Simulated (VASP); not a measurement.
Input of a VASP 6.6.1 run:

File INCAR:

```
SYSTEM = Rh
PREC = Accurate
ENCUT = 500
EDIFF = 1E-6
ISMEAR = 0
SIGMA = 0.1
LREAL = .False.
LASPH = .True.
NELM = 120
ALGO = Normal
ISIF = 2
LWAVE = .False.
LCHARG = .True.
LELF = .True.
LVHAR = .True.
NBANDS = 14
GGA_COMPAT = .False.
```

KPOINTS

```
Automatic mesh
0
Gamma
  18 18 18
  0 0 0
```

File POSCAR:

```
Rh
1.0
    0.0000000000      1.8770649738      1.8770649738
    1.8770649738      0.0000000000      1.8770649738
    1.8770649738      1.8770649738      0.0000000000
Rh
1
Direct
    0.0000000000      0.0000000000      0.0000000000
```

Potentials or basis: VASP PAW LDA potentials, release 64 (Rh_pv).

Run with:

```sh
$ cat potpaw_LDA.64/Rh_pv/POTCAR > POTCAR
$ mpirun -np 1 vasp_std > vasp.out
```

**Question.** What does it give for the band gap on the k mesh?

**Answer.** Zero (an odd number of electrons rules out a gap without spin polarisation).

**Question.** Estimate the pressure.

**Answer.** 0.9 GPa.

The LDA single point behind this took 33 s (wall time) on one MPI rank of Intel Xeon 8481C. The host was shared with other jobs.
